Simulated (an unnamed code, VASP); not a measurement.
## ZrC: VASP beside the unnamed code

File INCAR:

```
SYSTEM = ZrC
ALGO = Normal
EDIFF = 1E-6
EDIFFG = -0.025
ENCUT = 600
GGA = PE
IBRION = 2
ISIF = 3
ISMEAR = 0
LASPH = .TRUE.
LCHARG = .FALSE.
LREAL = .FALSE.
LWAVE = .FALSE.
NELM = 60
NSW = 80
PREC = Accurate
SIGMA = 0.1
```

Contents of KPOINTS:

```
k-points
0
G
  4 2 2
  0 0 0
```

POSCAR

```
ZrC
1.0
   -2.5670686104      0.0014694903     -2.5490932461
   -2.4587645240     -4.9629298587      2.4437281403
   -2.6483747932      5.1496011473      2.6274604483
Zr C
4 4
Direct
    0.0020038103      0.7447902276      0.2350428572
    0.4722959147      0.2558439620      0.2597692129
    0.4809970258      0.7561969448      0.7622981138
    0.0074142849      0.2648172426      0.7423346498
    0.5042623079      0.8843643730      0.1046990998
    0.0554978451      0.3746994705      0.1421606877
    0.0249970496      0.8508615081      0.6265354392
    0.4525317617      0.3684262714      0.6271599396
```

Input for the unnamed code:

```yaml
crystal:
  lattice:
    - [-2.5670686104, 0.0014694903, -2.5490932461]
    - [-2.458764524, -4.9629298587, 2.4437281403]
    - [-2.6483747932, 5.1496011473, 2.6274604483]
  atoms:
    - { symbol: Zr, position: [0.0020038103, 0.7447902276, 0.2350428572] }
    - { symbol: Zr, position: [0.4722959147, 0.255843962, 0.2597692129] }
    - { symbol: Zr, position: [0.4809970258, 0.7561969448, 0.7622981138] }
    - { symbol: Zr, position: [0.0074142849, 0.2648172426, 0.7423346498] }
    - { symbol: C, position: [0.5042623079, 0.884364373, 0.1046990998] }
    - { symbol: C, position: [0.0554978451, 0.3746994705, 0.1421606877] }
    - { symbol: C, position: [0.0249970496, 0.8508615081, 0.6265354392] }
    - { symbol: C, position: [0.4525317617, 0.3684262714, 0.6271599396] }
basis:
  ecutwfc: 420
kpoints:
  mp_grid: { grid: [4, 2, 2] }
hamiltonian:
  xc: pbe
scf:
  occupations: { method: gaussian, width: 0.1 }
  lower_state_search: "off"
output:
  forces: true
  stress: true
  eigenvalues: true
relax:
  adjacent_minimum: "off"
  f_tol: 0.025
  max_steps: 60
  cell: { stress_tol: 0.25 }
```

Change from the starting cell: cell x4, atoms moved at random (sigma 0.15 Å) and cell strained at random (1.5 %), then relaxed without symmetry.

Alike in both runs: task relaxation of cell and atoms; functional PBE; k mesh 4 × 2 × 2; occupations gaussian, width 0.1 eV; no spin polarisation.

|  | VASP | unnamed code |
| --- | --- | --- |
| version | VASP 6.6.1 | unnamed code |
| potentials or method | VASP PAW PBE potentials, release 64 (Zr_sv, C) | scalar-relativistic, plane waves, PAW |
| plane-wave cutoff (eV) | 600 | 420 |
| valence electrons in the cell | 64 | 64 |

```tsv
	VASP	unnamed code	unnamed code less VASP
gap on the k mesh at the Fermi level, each at its own relaxed structure (eV)	0.48	0.48	0.000
relaxed volume (Å³/atom)	16.46	16.46	0.000
relaxed length of the cell vector where the two differ most in proportion (Å)	6.281	6.272	-0.0087
```

The k mesh is coarse, so the values compare programs but aren't converged.

Cost of the runs:

- unnamed code: 40 s of wall time on 1 thread of an AMD EPYC 7R43 (Zen 3), started by `dft run input.yaml --threads 1 --pin off --max-ram 2048MiB --backend cpu --events-out ev --progress --plain --runs-dir out`.

Each run was timed once on a shared host, so it is rough. The unnamed code's time covers its whole relaxation, of 7 steps. The unnamed code was a development build.
